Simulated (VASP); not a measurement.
A run of VASP 6.6.1:

The input INCAR:

```
ALGO = Normal
EDIFF = 1E-6
ENCUT = 500
GGA = CA
GGA_COMPAT = F
ISIF = 2
ISMEAR = -1
LASPH = T
LCHARG = T
LELF = T
LREAL = F
LVHAR = T
LWAVE = F
NBANDS = 10
NELM = 120
PREC = Accurate
SIGMA = 0.05
```

KPOINTS

```
k-points
0
Gamma
  5 5 5
```

Contents of POSCAR:

```
Rb
1.0
    5.1635330000      0.0000000000      0.0000000000
    0.0000000000      5.1635330000      0.0000000000
    0.0000000000      0.0000000000      5.1635330000
Rb
1
Direct
    0.5000000000      0.5000000000      0.5000000000
```

Potentials or basis: VASP PAW LDA potentials, release 64 (Rb_sv).

The run is started by

```bash
$ cat potpaw_LDA.64/Rb_sv/POTCAR > POTCAR
$ mpirun -np 1 vasp_std > vasp.out
```

Hardware: 1 thread of Intel Xeon 8481C, on a shared host.

**Question.** Estimate the wall time of this run.

**Answer.** Run time: 9.7 s on 1 thread of Intel Xeon 8481C, on a shared host, peak memory 0.19 GiB. Counts: scf iterations 11, k points 10.
